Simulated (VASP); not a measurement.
Wanted: the native input for a VASP 6.6.1 run.

* Task: single point
* Functional: HSE06
* Potentials or basis: VASP PAW PBE potentials, release 64 (Mg, S)
* Cutoff: 520 eV
* k mesh: 6 × 6 × 6
* Occupations: gaussian, width 0.01 eV
* Spin: no spin polarisation
* Dipole correction: no
* Grid for exact exchange (PRECFOCK): Normal
* Further INCAR settings: ALGO = Normal; EDIFF = 1e-06; NBANDS = 11
* Share of exact exchange: 0.25
* Screening parameter: 0.2079 1/Å

The system is MgS.

```
Mg S
1.0
     0.00000    2.76605    2.76605
     2.76605    0.00000    2.76605
     2.76605    2.76605    0.00000
Mg S
1 1
Direct
  0.00000 0.00000 0.00000
  0.25000 0.25000 0.25000
```

This cell differs from its parent crystal: strain -2.3%.

These files were run (other wordings do the same):

POSCAR

```
MgS
1.0
    0.0000000000      2.7660497593      2.7660497593
    2.7660497593      0.0000000000      2.7660497593
    2.7660497593      2.7660497593      0.0000000000
Mg S
1 1
Direct
    0.0000000000      0.0000000000      0.0000000000
    0.2500000000      0.2500000000      0.2500000000
```

INCAR.step1

```
SYSTEM = MgS
PREC = Accurate
ENCUT = 520
EDIFF = 1E-5
ISMEAR = 0
SIGMA = 0.01
LREAL = .FALSE.
LASPH = .TRUE.
NELM = 80
ALGO = Normal
ISIF = 2
LWAVE = .TRUE.
LCHARG = .FALSE.
NBANDS = 11
GGA = PE
```

INCAR.step2

```
SYSTEM = MgS
PREC = Accurate
ENCUT = 520
EDIFF = 1E-6
ISMEAR = 0
SIGMA = 0.01
LREAL = .FALSE.
LASPH = .TRUE.
NELM = 80
ALGO = Normal
ISIF = 2
LWAVE = .FALSE.
LCHARG = .FALSE.
GGA = PE
LHFCALC = .TRUE.
HFSCREEN = 0.2079
PRECFOCK = Normal
NBANDS = 11
ISTART = 1
```

KPOINTS

```
regular mesh
0
G
  6 6 6
  0 0 0
```

Potentials or basis: VASP PAW PBE potentials, release 64 (Mg, S).

Run with:

```bash
$ cat potpaw_PBE.64/Mg/POTCAR potpaw_PBE.64/S/POTCAR > POTCAR
$ cp INCAR.step1 INCAR
$ mpirun -np 1 vasp_std > vasp.out
$ cp INCAR.step2 INCAR
$ mpirun -np 1 vasp_std > vasp.out
```

Results of the run:

| Quantity | Value |
| --- | --- |
| Pressure | 4.6 GPa |
| Band gap on the k mesh | 4.80 eV (least direct gap 4.89 eV) |

Caveat: the cell differs from its parent crystal (strain -2.3%); the cell stands under pressure; the structure was generated, so it needn't be the stable form of MgS; the PAW data sets were made with another functional, which shifts forces and pressure a little.

It took 20 min on 1 thread of Intel Xeon 8259CL, on a shared host, peak memory 0.29 GiB.
